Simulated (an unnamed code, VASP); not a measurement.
**GaSb: VASP beside the unnamed code**

Contents of POSCAR:

```
GaSb
1.0
    0.0000000000      3.1100000000      3.1100000000
    3.1100000000      0.0000000000      3.1100000000
    3.1100000000      3.1100000000      0.0000000000
Ga Sb
1 1
Direct
    0.0055692952      0.0055692952      0.0055692952
    0.2500000000      0.2500000000      0.2500000000
```

The input INCAR.step1:

```
PREC = Accurate
ENCUT = 520
EDIFF = 1E-5
ISMEAR = -1
SIGMA = 0.1
LREAL = F
LASPH = T
NELM = 80
ALGO = Normal
ISIF = 2
LWAVE = T
LCHARG = F
NBANDS = 16
GGA = PE
```

The input INCAR.step2:

```
PREC = Accurate
ENCUT = 520
EDIFF = 1E-6
ISMEAR = -1
SIGMA = 0.1
LREAL = F
LASPH = T
NELM = 80
ALGO = Normal
ISIF = 2
LWAVE = F
LCHARG = F
GGA = PE
LHFCALC = T
HFSCREEN = 0.2079
PRECFOCK = Normal
NBANDS = 16
ISTART = 1
```

Contents of KPOINTS:

```
regular mesh
0
Gamma
  4 4 4
```

Input for the unnamed code:

```yaml
crystal:
  lattice:
    - [0.0, 3.11, 3.11]
    - [3.11, 0.0, 3.11]
    - [3.11, 3.11, 0.0]
  atoms:
    - { symbol: Ga, position: [0.0055692952, 0.0055692952, 0.0055692952] }
    - { symbol: Sb, position: [0.25, 0.25, 0.25] }
kpoints:
  mp_grid: { grid: [4, 4, 4] }
hamiltonian:
  xc: hse06
  pseudopotentials: { kind: paw }
scf:
  occupations: { method: fermi_dirac, width: 0.1 }
output:
  forces: true
  stress: true
  eigenvalues: true
```

Alike in both runs: task single point; functional HSE06; k mesh 4 × 4 × 4; occupations fermi-dirac, width 0.1 eV; no spin polarisation.

```csv
,VASP,unnamed code
version,VASP 6.6.1,unnamed-code development build
potentials or method,"VASP PAW PBE potentials, release 64 (Ga_d, Sb)","plane waves, PAW datasets (generated soft set 1)"
plane-wave cutoff (eV),520,420
valence electrons in the cell,18,28
```

```csv
,VASP,unnamed code,unnamed code less VASP
gap on the k mesh at the Fermi level (eV),0.37,0.36,-0.014
rms of the force components (eV/Å),0.284,0.285,+0.0009
```

Atom by atom the forces differ by 0.001 eV/Å (rms over components). VASP's potentials hold 18 valence electrons a cell and the unnamed code's 28, so a difference there can come from the potentials and not from the codes. The unnamed code's warnings: stress exchange threshold loose, stress scf threshold loose.

The k mesh is coarse, so the values compare programs but aren't converged. Neither program's run includes spin-orbit coupling.

The command was `mpirun -np 1 vasp_std > vasp.out`.
